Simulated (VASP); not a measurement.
# Rh (Pm-3n) in VASP: further runs, part 2 of 2

VASP 6.6.1. Earlier steps stand in the parts before.

**3. Single point, r2SCAN**

Contents of POSCAR:

```
Rh
1.0
    4.8446045380      0.0000000000      0.0000000000
    0.0000000000      4.8446045380      0.0000000000
    0.0000000000      0.0000000000      4.8446045380
Rh
8
Direct
    1.0000000000      0.0000000000      0.0000000000
    0.5000000000      0.5000000000      0.5000000000
    0.2500000000      1.0000000000      0.5000000000
    0.7500000000      0.0000000000      0.5000000000
    0.5000000000      0.2500000000      0.0000000000
    0.5000000000      0.7500000000      0.0000000000
    1.0000000000      0.5000000000      0.2500000000
    1.0000000000      0.5000000000      0.7500000000
```

Contents of INCAR.step1:

```
SYSTEM = Rh
  ALGO = Normal
  EDIFF = 1E-4
  ENCUT = 520
  GGA = PE
  ISMEAR = -1
  LASPH = .True.
  LCHARG = .False.
  LREAL = .False.
  LWAVE = .True.
  NBANDS = 70
  NELM = 60
  PREC = Accurate
  SIGMA = 0.1
```

Contents of INCAR.step2:

```
SYSTEM = Rh
  ALGO = Normal
  EDIFF = 1E-6
  ENCUT = 520
  ISIF = 2
  ISMEAR = -1
  ISTART = 1
  LASPH = .True.
  LCHARG = .True.
  LELF = .True.
  LMIXTAU = .True.
  LREAL = .False.
  LVHAR = .True.
  LWAVE = .False.
  METAGGA = R2SCAN
  NBANDS = 70
  NELM = 60
  PREC = Accurate
  SIGMA = 0.1
```

Contents of KPOINTS:

```
k-points
0
Gamma
  7 7 7
  0 0 0
```

Potentials or basis: VASP PAW PBE potentials, release 64 (Rh_pv).

Launch:

```console
$ cat potpaw_PBE.64/Rh_pv/POTCAR > POTCAR
$ cp INCAR.step1 INCAR
$ mpirun -np 1 vasp_std > vasp.out
$ cp INCAR.step2 INCAR
$ mpirun -np 1 vasp_std > vasp.out
```

OUTCAR:

```text
SYSTEM = Rh
   EDIFF = 1E-6
   ENCUT = 520
   ISIF = 2
   ISMEAR = -1
   ISTART = 1
   LASPH = .True.
   LREAL = .False.
   METAGGA = R2SCAN
   NELM = 60
   PREC = Accurate

 ion  position               nearest neighbor table
   1  0.000  0.000  0.000-   3 2.71   4 2.71   5 2.71   6 2.71   7 2.71   8 2.71   3 2.71   4 2.71
                             7 2.71   8 2.71   5 2.71   6 2.71
   2  0.500  0.500  0.500-   3 2.71   4 2.71   5 2.71   6 2.71   7 2.71   8 2.71   5 2.71   6 2.71
                             3 2.71   4 2.71   7 2.71   8 2.71
   3  0.250  0.000  0.500-   4 2.42   4 2.42   1 2.71   1 2.71   2 2.71   2 2.71   8 2.97   7 2.97
                             8 2.97   7 2.97   6 2.97   5 2.97   5 2.97   6 2.97
   4  0.750  0.000  0.500-   3 2.42   3 2.42   1 2.71   1 2.71   2 2.71   2 2.71   8 2.97   7 2.97
                             8 2.97   7 2.97   6 2.97   5 2.97   5 2.97   6 2.97
   5  0.500  0.250  0.000-   6 2.42   6 2.42   1 2.71   2 2.71   2 2.71   1 2.71   8 2.97   7 2.97
                             7 2.97   8 2.97   3 2.97   4 2.97   3 2.97   4 2.97
   6  0.500  0.750  0.000-   5 2.42   5 2.42   1 2.71   2 2.71   2 2.71   1 2.71   8 2.97   7 2.97
                             7 2.97   8 2.97   3 2.97   4 2.97   3 2.97   4 2.97
   7  0.000  0.500  0.250-   8 2.42   8 2.42   1 2.71   2 2.71   1 2.71   2 2.71   3 2.97   4 2.97
                             5 2.97   3 2.97   4 2.97   6 2.97   5 2.97   6 2.97
   8  0.000  0.500  0.750-   7 2.42   7 2.42   1 2.71   2 2.71   1 2.71   2 2.71   3 2.97   4 2.97
                             5 2.97   3 2.97   4 2.97   6 2.97   5 2.97   6 2.97

  LATTYP: Found a simple cubic cell.
 ALAT       =     4.8446045380

  Lattice vectors:

 A1 = (   4.8446045380,   0.0000000000,   0.0000000000)
 A2 = (   0.0000000000,   4.8446045380,   0.0000000000)
 A3 = (   0.0000000000,   0.0000000000,   4.8446045380)

Analysis of symmetry for initial positions (statically):
=====================================================================
 Subroutine PRICEL returns:
 Original cell was already a primitive cell.

 Routine SETGRP: Setting up the symmetry group for a
 simple cubic supercell.

 Subroutine GETGRP returns: Found 48 space group operations
 (whereof 24 operations were pure point group operations)
 out of a pool of 48 trial point group operations.
[... 152 lines left out ...]
   IVDW    =     0    specifies the selected vdW correction
   LEPSILON=     F    determine dielectric tensor
   LRPA    =     F    only Hartree local field effects (RPA)
 non-spin polarized calculation
  energy-cutoff  :      520.00
  volume of cell :      113.70
 maximum number of plane-waves:      3078
   NGX = 19   NGY = 19   NGZ = 19

 number of electron     120.0000059 magnetization

 Free energy of the ion-electron system (eV)
  ---------------------------------------------------
  ext. energy  EPLUGINS =         0.00000000
  ---------------------------------------------------
  free energy    TOTEN  =      -190.82697303 eV

  energy without entropy =     -190.32343268  energy(sigma->0) =     -190.57520285

 E-fermi :  11.1743     XC(G=0): -14.9257

 val. band max:       11.1711223485   @ k =   0.4286   0.1429   0.1429
 cond. band min:      11.1744883271   @ k =   0.4286   0.4286   0.1429
 fundamental gap:      0.0033659786
 Fermi energy:        11.1742752097

 k-point     1 :       0.0000    0.0000    0.0000
  band No.  band energies     occupation
      1     -37.6211      2.00000
      2     -37.6211      2.00000
      3     -37.5429      2.00000
      4     -37.0987      2.00000
      5     -37.0987      2.00000
      6     -37.0987      2.00000
[... 1449 lines left out ...]
     69      13.6003      0.00000
     70      13.6005      0.00000

------------------------ aborting loop because EDIFF is reached ----------------------------------------

  FORCE on cell =-STRESS in cart. coord.  units (eV):
  Direction    XX          YY          ZZ          XY          YZ          ZX
  --------------------------------------------------------------------------------------
  -------------------------------------------------------------------------------------
  Total        0.8139727      0.8139727      0.8139727     -0.0000000      0.0000000      0.0000000
  in kB       11.4695250     11.4695250     11.4695250     -0.0000000      0.0000000      0.0000000
  external PRESSURE =      11.4695250 kB  Pullay stress =       0.0000000 kB

 VOLUME and BASIS-vectors are now :
 -----------------------------------------------------------------------------
  energy-cutoff  :      520.00
  volume of cell :      113.70
      direct lattice vectors                 reciprocal lattice vectors
     4.844604538  0.000000000  0.000000000     0.206415197  0.000000000  0.000000000
     0.000000000  4.844604538  0.000000000     0.000000000  0.206415197  0.000000000
     0.000000000  0.000000000  4.844604538     0.000000000  0.000000000  0.206415197

 POSITION                                       TOTAL-FORCE (eV/Angst)
 -----------------------------------------------------------------------------------
      0.00000      0.00000      0.00000         0.000000      0.000000      0.000000
      2.42230      2.42230      2.42230         0.000000      0.000000      0.000000
      1.21115      0.00000      2.42230         0.000000     -0.000000     -0.000000
      3.63345      0.00000      2.42230        -0.000000      0.000000      0.000000
      2.42230      1.21115      0.00000        -0.000000      0.000000      0.000000
      2.42230      3.63345      0.00000        -0.000000      0.000000     -0.000000
      0.00000      2.42230      1.21115         0.000000     -0.000000     -0.000000
      0.00000      2.42230      3.63345         0.000000      0.000000      0.000000
 -----------------------------------------------------------------------------------
    total drift:                                0.000000      0.000000     -0.000000

  FREE ENERGIE OF THE ION-ELECTRON SYSTEM (eV)
  ---------------------------------------------------
  free  energy   TOTEN  =      -190.8269730270 eV

  energy  without entropy=     -190.3234326774  energy(sigma->0) =     -190.57520285
```

OUTCAR.step1:

```text
SYSTEM = Rh
   EDIFF = 1E-4
   ENCUT = 520
   GGA = PE
   ISMEAR = -1
   LASPH = .True.
   LREAL = .False.
   NELM = 60
[... 1704 lines left out ...]
      2.42230      3.63345      0.00000        -0.000000     -0.000000     -0.000000
      0.00000      2.42230      1.21115         0.000000     -0.000000     -0.000000
      0.00000      2.42230      3.63345        -0.000000     -0.000000      0.000000
 -----------------------------------------------------------------------------------
    total drift:                                0.000000      0.000000     -0.000000

  FREE ENERGIE OF THE ION-ELECTRON SYSTEM (eV)
  ---------------------------------------------------
  free  energy   TOTEN  =       -55.8897844823 eV

  energy  without entropy=      -55.3687783858  energy(sigma->0) =      -55.62928143
```

OSZICAR.step1:

```text
N       E                     dE             d eps       ncg     rms          rms(c)
DAV:   1     0.168591779856E+04    0.16859E+04   -0.73217E+04  2856   0.199E+03
DAV:   2     0.158824914485E+02   -0.16700E+04   -0.16367E+04  2904   0.639E+02
DAV:   3    -0.571746241470E+02   -0.73057E+02   -0.67873E+02  3180   0.133E+02
DAV:   4    -0.592817393906E+02   -0.21071E+01   -0.20213E+01  3070   0.196E+01
DAV:   5    -0.593158658635E+02   -0.34126E-01   -0.34114E-01  3018   0.252E+00    0.287E+01
DAV:   6    -0.561271792117E+02    0.31887E+01   -0.12152E+01  2824   0.194E+01    0.117E+01
DAV:   7    -0.576864898078E+02   -0.15593E+01   -0.62228E+00  2914   0.204E+01    0.151E+01
DAV:   8    -0.559028954203E+02    0.17836E+01   -0.58199E+00  2888   0.120E+01    0.397E+00
DAV:   9    -0.558895683245E+02    0.13327E-01   -0.11209E-01  2968   0.217E+00    0.284E-01
DAV:  10    -0.558897491498E+02   -0.18083E-03   -0.22675E-03  3106   0.288E-01    0.109E-01
DAV:  11    -0.558897844823E+02   -0.35332E-04   -0.62424E-05  1596   0.489E-02
   1 F= -.55889784E+02 E0= -.55629281E+02  d E =-.521006E+00
```

It took 6.3 min on 1 thread of Intel Xeon 8481C, shared host; peak memory 0.28 GiB.

Results:

| Property | Result |
| --- | --- |
| Free energy | -190.8270 eV |
| Pressure | 1.1 GPa |
| Band gap on the k mesh | zero (bands 60 and 61 overlap by 0.40 eV) |

Caveat: the PAW data sets were made with another functional, which shifts forces and pressure a little.

The gap in the log of VASP goes by the Fermi energy; the results here count the filled bands.